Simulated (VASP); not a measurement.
# MgAlCu3Se4 (P-43m) in VASP: single point with PBEsol+U

Aim: the single point of MgAlCu3Se4 with PBEsol+U.

Program: VASP 6.6.1. These are calculated values, not measurements. Logs are shortened: lines on timing, memory, paths and dates and some standing lists are left out, and cuts for length are marked.

### 1 The cell of the first run

It takes space group P-43m (No. 215, cubic). Conventional cell: a = 5.785 Å, b = 5.785 Å, c = 5.785 Å, α = 90.00°, β = 90.00°, γ = 90.00°. Within 3.4 Å of Mg (site symmetry -43m) lie 4 Se at 2.59 Å. Within 3.2 Å of Al (site symmetry -43m) lie 4 Se at 2.42 Å and 6 Cu at 2.89 Å. Cu (site symmetry -42m) has 4 Se at 2.48 Å and 2 Al at 2.89 Å within 3.3 Å. Se (site symmetry 3m) has 1 Al at 2.42 Å and 3 Cu at 2.48 Å and 1 Mg at 2.59 Å within 3.2 Å.

### 2 Single point, PBEsol+U

Contents of INCAR:

```
SYSTEM = MgAlCu3Se4
ALGO     = Normal         ! electronic algorithm
EDIFF    = 1E-6           ! SCF threshold, eV
ENCUT    = 600            ! plane-wave cutoff, eV
GGA      = PS             ! functional
GGA_COMPAT= .False.      
ISIF     = 2              ! what is computed and relaxed
ISMEAR   = 0              ! smearing method
LASPH    = .True.         ! aspherical terms in the spheres
LCHARG   = .False.        ! write CHGCAR
LDAU     = .True.         ! DFT+U
LDAUJ    = 0 0 0 0      
LDAUL    = -1 -1 2 -1     ! shell
LDAUPRINT= 1            
LDAUTYPE = 2            
LDAUU    = 0 0 4 0        ! U, eV
LMAXMIX  = 4              ! l up to which the mixer works
LREAL    = .False.        ! projectors in reciprocal space
LWAVE    = .False.        ! write WAVECAR
NBANDS   = 41             ! bands
NELM     = 200            ! most SCF steps
PREC     = Accurate       ! precision mode
SIGMA    = 0.01           ! smearing width, eV
```

Contents of KPOINTS:

```
k-points
0
Gamma
  3 3 3
  0 0 0
```

Contents of POSCAR:

```
MgAlCu3Se4
1.0
    5.7854950000      0.0000000000      0.0000000000
    0.0000000000      5.7854950000      0.0000000000
    0.0000000000      0.0000000000      5.7854950000
Mg Al Cu Se
1 1 3 4
Direct
    0.5000000000      0.5000000000      0.5000000000
    0.0000000000      0.0000000000      0.0000000000
    0.0000000000      0.5000000000      0.0000000000
    0.0000000000      0.0000000000      0.5000000000
    0.5000000000      0.0000000000      0.0000000000
    0.2419470000      0.2419470000      0.2419470000
    0.7580530000      0.7580530000      0.2419470000
    0.2419470000      0.7580530000      0.7580530000
    0.7580530000      0.2419470000      0.7580530000
```

Potentials or basis: VASP PAW PBE potentials, release 64 (Mg, Al, Cu, Se).

Run with:

```
$ cat potpaw_PBE.64/Mg/POTCAR potpaw_PBE.64/Al/POTCAR potpaw_PBE.64/Cu/POTCAR potpaw_PBE.64/Se/POTCAR > POTCAR
$ mpirun -np 1 vasp_std > vasp.out
```

OUTCAR:

```text
SYSTEM = MgAlCu3Se4
   EDIFF = 1E-6
   ENCUT = 600
   GGA = PS
   ISIF = 2
   ISMEAR = 0
   LASPH = .True.
   LREAL = .False.
   NELM = 200
   PREC = Accurate

 ion  position               nearest neighbor table
   1  0.500  0.500  0.500-   6 2.59   7 2.59   8 2.59   9 2.59
   2  0.000  0.000  0.000-   6 2.42   7 2.42   8 2.42   9 2.42   4 2.89   5 2.89   3 2.89   4 2.89
                             3 2.89   5 2.89
   3  0.000  0.500  0.000-   6 2.48   7 2.48   8 2.48   9 2.48   2 2.89   2 2.89
   4  0.000  0.000  0.500-   6 2.48   7 2.48   8 2.48   9 2.48   2 2.89   2 2.89
   5  0.500  0.000  0.000-   6 2.48   7 2.48   8 2.48   9 2.48   2 2.89   2 2.89
   6  0.242  0.242  0.242-   2 2.42   3 2.48   4 2.48   5 2.48   1 2.59
   7  0.758  0.758  0.242-   2 2.42   3 2.48   4 2.48   5 2.48   1 2.59
   8  0.242  0.758  0.758-   2 2.42   3 2.48   4 2.48   5 2.48   1 2.59
   9  0.758  0.242  0.758-   2 2.42   3 2.48   4 2.48   5 2.48   1 2.59

  LATTYP: Found a simple cubic cell.
 ALAT       =     5.7854950000

  Lattice vectors:

 A1 = (   5.7854950000,   0.0000000000,   0.0000000000)
 A2 = (   0.0000000000,   5.7854950000,   0.0000000000)
 A3 = (   0.0000000000,   0.0000000000,   5.7854950000)

Analysis of symmetry for initial positions (statically):
=====================================================================
 Subroutine PRICEL returns:
 Original cell was already a primitive cell.

 Routine SETGRP: Setting up the symmetry group for a
 simple cubic supercell.

 Subroutine GETGRP returns: Found 24 space group operations
 (whereof 24 operations were pure point group operations)
 out of a pool of 48 trial point group operations.

The static configuration has the point symmetry T_d .

Analysis of symmetry for dynamics (positions and initial velocities):
=====================================================================
 Subroutine PRICEL returns:
 Original cell was already a primitive cell.

 Routine SETGRP: Setting up the symmetry group for a
 simple cubic supercell.

 Subroutine GETGRP returns: Found 24 space group operations
 (whereof 24 operations were pure point group operations)
 out of a pool of 48 trial point group operations.

The dynamic configuration has the point symmetry T_d .

 Subroutine INISYM returns: Found 24 space group operations
 (whereof 24 operations are pure point group operations),
 and found     1 'primitive' translations

----------------------------------------------------------------------------------------

                                     Primitive cell

  volume of cell :     193.6518

  direct lattice vectors                    reciprocal lattice vectors
     5.785495000  0.000000000  0.000000000     0.172846057  0.000000000  0.000000000
     0.000000000  5.785495000  0.000000000     0.000000000  0.172846057  0.000000000
     0.000000000  0.000000000  5.785495000     0.000000000  0.000000000  0.172846057

  length of vectors
     5.785495000  5.785495000  5.785495000     0.172846057  0.172846057  0.172846057

  position of ions in fractional coordinates (direct lattice)
     0.500000000  0.500000000  0.500000000
     0.000000000  0.000000000  0.000000000
     0.000000000  0.500000000  0.000000000
     0.000000000  0.000000000  0.500000000
     0.500000000  0.000000000  0.000000000
     0.241947000  0.241947000  0.241947000
     0.758053000  0.758053000  0.241947000
     0.241947000  0.758053000  0.758053000
     0.758053000  0.241947000  0.758053000

  ion indices of the primitive-cell ions
   primitive index   ion index
                 1           1
                 2           2
                 3           3
                 4           4
                 5           5
                 6           6
                 7           7
                 8           8
                 9           9

----------------------------------------------------------------------------------------

 KPOINTS: k-points

Automatic generation of k-mesh.
 Grid dimensions read from file:
 generate k-points for:    3    3    3

 Generating k-lattice:

  Cartesian coordinates                     Fractional coordinates (reciprocal lattice)
     0.057615352  0.000000000  0.000000000     0.333333333  0.000000000  0.000000000
     0.000000000  0.057615352  0.000000000     0.000000000  0.333333333  0.000000000
     0.000000000  0.000000000  0.057615352     0.000000000  0.000000000  0.333333333

  Length of vectors
     0.057615352  0.057615352  0.057615352

  Shift w.r.t. Gamma in fractional coordinates (k-lattice)
     0.000000000  0.000000000  0.000000000

 Subroutine IBZKPT returns following result:
 ===========================================

 Found      4 irreducible k-points:

 Following reciprocal coordinates:
            Coordinates               Weight
  0.000000  0.000000  0.000000      1.000000
  0.333333  0.000000  0.000000      6.000000
  0.333333  0.333333  0.000000     12.000000
  0.333333  0.333333  0.333333      8.000000
   k-points           NKPTS =      4   k-points in BZ     NKDIM =      4   number of bands    NBANDS=     41
   number of dos      NEDOS =    301   number of ions     NIONS =      9
   total plane-waves  NPLWV = 110592
   dimension x,y,z NGX =    48 NGY =   48 NGZ =   48
   dimension x,y,z NGXF=    96 NGYF=   96 NGZF=   96
   ions per type =               1   1   3   4
   NGX,Y,Z   is equivalent  to a cutoff of  13.79, 13.79, 13.79 a.u.
   NGXF,Y,Z  is equivalent  to a cutoff of  27.59, 27.59, 27.59 a.u.
 SYSTEM =  MgAlCu3Se4
   PREC   = accura    normal or accurate (medium, high low for compatibility)
   ISTART =      0    job   : 0-new  1-cont  2-samecut
   ICHARG =      2    charge: 1-file 2-atom 10-const
   ISPIN  =      1    spin polarized calculation?
   LNONCOLLINEAR =      F non collinear calculations
   LSORBIT =      F    spin-orbit coupling
   LASPH  =      T    aspherical Exc in radial PAW
   ENCUT  =  600.0 eV  44.10 Ry    6.64 a.u.  11.56 11.56 11.56*2*pi/ulx,y,z
   NELM   =    200;   NELMIN=  2; NELMDL= -5     # of ELM steps
   EDIFF  = 0.1E-05   stopping-criterion for ELM
   LREAL  =      F    real-space projection
   EDIFFG = 0.1E-04   stopping-criterion for IOM
   NSW    =      0    number of steps for IOM
   IBRION =     -1    ionic relax: 0-MD 1-quasi-New 2-CG
   NFREE  =      0    steps in history (QN), initial steepest desc. (CG)
   ISIF   =      2    stress and relaxation
   ISYM   =      2    0-nonsym 1-usesym 2-fastsym
   POTIM  = 0.5000    time-step for ionic-motion
   TEBEG  =    0.0;   TEEND  =   0.0 temperature during run
   PSTRESS=    0.0 pullay stress
   NELECT =      62.0000    total number of electrons
   NUPDOWN=      -1.0000    fix difference up-down
   EMIN   =  10.00;   EMAX   =-10.00  energy-range for DOS
   EFERMI =   0.00;   METHOD = LEGACY
   ISMEAR =     0;   SIGMA  =   0.01  broadening in eV -4-tet -1-fermi 0-gaus
   EFERMI_NEDOS =   21; number of points for ismear=-14 and -15
   IALGO  =     38    algorithm
   IMIX   =      4    mixing-type and parameters
     AMIX     =   0.40;   BMIX     =  1.00
     AMIX_MAG =   1.60;   BMIX_MAG =  1.00
  volume/ion in A,a.u.               =      21.52       145.20
  Fermi-wavevector in a.u.,A,eV,Ry     =   1.119949  2.116397 17.065591  1.254286
  Thomas-Fermi vector in A             =   2.256592
   LORBIT       =      0    0 simple, 1 ext, 2 COOP (PROOUT), +10 PAW based schemes
 LDA+U is selected, type is set to LDAUTYPE =  2
   angular momentum for each species LDAUL =    -1   -1    2   -1
   U (eV)           for each species LDAUU =   0.0  0.0  4.0  0.0
   J (eV)           for each species LDAUJ =   0.0  0.0  0.0  0.0
   GGA     = PS    functional components
   LHFCALC =     F    Hartree Fock is set to
   AEXX    =    0.0000 exact exchange contribution
   IVDW    =     0    specifies the selected vdW correction
   LEPSILON=     F    determine dielectric tensor
   LRPA    =     F    only Hartree local field effects (RPA)
 non-spin polarized calculation
 Gauss-broadening in eV      SIGMA  =   0.01
  energy-cutoff  :      600.00
  volume of cell :      193.65
 maximum number of plane-waves:      6499
 NGX is ok and might be reduce to    48

atom =   3  type =  3  l = 2

 onsite density matrix

spin component  1

  0.9480  0.0000  0.0000  0.0000 -0.0000
  0.0000  0.9480 -0.0000 -0.0000 -0.0000
  0.0000 -0.0000  0.9435 -0.0000 -0.0088
  0.0000 -0.0000 -0.0000  0.9420  0.0000
 -0.0000 -0.0000 -0.0088  0.0000  0.9334

spin component  2

  0.9480  0.0000  0.0000  0.0000 -0.0000
  0.0000  0.9480 -0.0000 -0.0000 -0.0000
  0.0000 -0.0000  0.9435 -0.0000 -0.0088
  0.0000 -0.0000 -0.0000  0.9420  0.0000
 -0.0000 -0.0000 -0.0088  0.0000  0.9334
[... 67 lines left out ...]
 occupancies and eigenvectors

  o =  0.9283  v =  0.0000 -0.0000  0.5000 -0.0000 -0.8660  0.0000  0.0000  0.0000  0.0000  0.0000      0.0000  0.0000  0.0000  0.0000  0.0000  0.0000  0.0000  0.0000  0.0000  0.0000
  o =  0.9283  v =  0.0000  0.0000  0.0000  0.0000  0.0000  0.0000 -0.0000  0.5000 -0.0000 -0.8660      0.0000  0.0000  0.0000  0.0000  0.0000  0.0000  0.0000  0.0000  0.0000  0.0000
  o =  0.9420  v =  0.0000  1.0000 -0.0000 -0.0000 -0.0000  0.0000  0.0000  0.0000  0.0000  0.0000      0.0000  0.0000  0.0000  0.0000  0.0000  0.0000  0.0000  0.0000  0.0000  0.0000
  o =  0.9420  v =  0.0000  0.0000  0.0000  0.0000  0.0000  0.0000  1.0000 -0.0000 -0.0000 -0.0000      0.0000  0.0000  0.0000  0.0000  0.0000  0.0000  0.0000  0.0000  0.0000  0.0000
  o =  0.9480  v =  1.0000  0.0000  0.0000  0.0000  0.0000  0.0000  0.0000  0.0000  0.0000  0.0000      0.0000  0.0000  0.0000  0.0000  0.0000  0.0000  0.0000  0.0000  0.0000  0.0000
  o =  0.9480  v =  0.0000  0.0000  0.0000  0.0000  0.0000  1.0000  0.0000  0.0000  0.0000  0.0000      0.0000  0.0000  0.0000  0.0000  0.0000  0.0000  0.0000  0.0000  0.0000  0.0000
  o =  0.9480  v =  0.0000  0.0000  0.0000  0.0000  0.0000  0.0000 -0.0000  0.0000 -1.0000  0.0000      0.0000  0.0000  0.0000  0.0000  0.0000  0.0000  0.0000  0.0000  0.0000  0.0000
  o =  0.9480  v =  0.0000 -0.0000  0.0000 -1.0000  0.0000  0.0000  0.0000  0.0000  0.0000  0.0000      0.0000  0.0000  0.0000  0.0000  0.0000  0.0000  0.0000  0.0000  0.0000  0.0000
  o =  0.9486  v =  0.0000  0.0000  0.8660  0.0000  0.5000  0.0000  0.0000  0.0000  0.0000  0.0000      0.0000  0.0000  0.0000  0.0000  0.0000  0.0000  0.0000  0.0000  0.0000  0.0000
  o =  0.9486  v =  0.0000  0.0000  0.0000  0.0000  0.0000  0.0000  0.0000  0.8660  0.0000  0.5000      0.0000  0.0000  0.0000  0.0000  0.0000  0.0000  0.0000  0.0000  0.0000  0.0000

 number of electron      61.9999978 magnetization

 Free energy of the ion-electron system (eV)
  ---------------------------------------------------
  ext. energy  EPLUGINS =         0.00000000
  ---------------------------------------------------
  free energy    TOTEN  =       -34.29621091 eV

  energy without entropy =      -34.29621091  energy(sigma->0) =      -34.29621091

 E-fermi :   3.4337     XC(G=0):  -9.4358

 val. band max:        3.3765254319   @ k =   0.0000   0.0000   0.0000
 cond. band min:       3.4972779977   @ k =   0.0000   0.0000   0.0000
 fundamental gap:      0.1207525658
 Fermi energy:         3.4336860801

 k-point     1 :       0.0000    0.0000    0.0000
  band No.  band energies     occupation
      1     -10.5387      2.00000
      2      -9.4702      2.00000
      3      -9.4702      2.00000
      4      -9.4702      2.00000
      5      -3.6076      2.00000
      6      -1.5513      2.00000
[... 165 lines left out ...]
     40       8.6811      0.00000
     41       8.8089      0.00000

------------------------ aborting loop because EDIFF is reached ----------------------------------------

  FORCE on cell =-STRESS in cart. coord.  units (eV):
  Direction    XX          YY          ZZ          XY          YZ          ZX
  --------------------------------------------------------------------------------------
  -------------------------------------------------------------------------------------
  Total       -3.0856650     -3.0856650     -3.0856650      0.0000000     -0.0000000      0.0000000
  in kB      -25.5292340    -25.5292340    -25.5292340      0.0000000     -0.0000000      0.0000000
  external PRESSURE =     -25.5292340 kB  Pullay stress =       0.0000000 kB

 VOLUME and BASIS-vectors are now :
 -----------------------------------------------------------------------------
  energy-cutoff  :      600.00
  volume of cell :      193.65
      direct lattice vectors                 reciprocal lattice vectors
     5.785495000  0.000000000  0.000000000     0.172846057  0.000000000  0.000000000
     0.000000000  5.785495000  0.000000000     0.000000000  0.172846057  0.000000000
     0.000000000  0.000000000  5.785495000     0.000000000  0.000000000  0.172846057

 POSITION                                       TOTAL-FORCE (eV/Angst)
 -----------------------------------------------------------------------------------
      2.89275      2.89275      2.89275         0.000000     -0.000000      0.000000
      0.00000      0.00000      0.00000         0.000000     -0.000000      0.000000
      0.00000      2.89275      0.00000         0.000000     -0.000000      0.000000
      0.00000      0.00000      2.89275         0.000000     -0.000000      0.000000
      2.89275      0.00000      0.00000         0.000000     -0.000000      0.000000
      1.39978      1.39978      1.39978        -0.114520     -0.114520     -0.114520
      4.38571      4.38571      1.39978         0.114520      0.114520     -0.114520
      1.39978      4.38571      4.38571        -0.114520      0.114520      0.114520
      4.38571      1.39978      4.38571         0.114520     -0.114520      0.114520
 -----------------------------------------------------------------------------------
    total drift:                                0.000000      0.000000      0.000000

  FREE ENERGIE OF THE ION-ELECTRON SYSTEM (eV)
  ---------------------------------------------------
  free  energy   TOTEN  =       -34.2962109068 eV

  energy  without entropy=      -34.2962109068  energy(sigma->0) =      -34.29621091
```

Wall time 71 s (1 thread of Intel Xeon 8481C, shared host); peak memory 0.34 GiB.

What came out:

| Item | Value |
| --- | --- |
| Free energy | -34.2962 eV |
| Pressure | -2.6 GPa |
| Largest force | 0.198 eV/Å |
| Band gap on the k mesh | 0.12 eV |

Forces on the atoms (eV/Å):
```
Mg   0.000  0.000  0.000
Al   0.000  0.000  0.000
Cu   0.000  0.000  0.000
Cu   0.000  0.000  0.000
Cu   0.000  0.000  0.000
Se  -0.115 -0.115 -0.115
Se   0.115  0.115 -0.115
Se  -0.115  0.115  0.115
Se   0.115 -0.115  0.115
```

Eigenvalues of the final occupation matrices:
| site | spin | trace | eigenvalues |
| --- | --- | --- | --- |
| site 3 d | 1 | 4.71 | 0.93 0.94 0.95 0.95 0.95 |
| site 3 d | 2 | 4.71 | 0.93 0.94 0.95 0.95 0.95 |
| site 4 d | 1 | 4.71 | 0.93 0.94 0.95 0.95 0.95 |
| site 4 d | 2 | 4.71 | 0.93 0.94 0.95 0.95 0.95 |
| site 5 d | 1 | 4.71 | 0.93 0.94 0.95 0.95 0.95 |
| site 5 d | 2 | 4.71 | 0.93 0.94 0.95 0.95 0.95 |

Caveat: semilocal functionals underestimate gaps, and a narrow one can read as zero; the PAW data sets were made with another functional, which shifts forces and pressure a little.
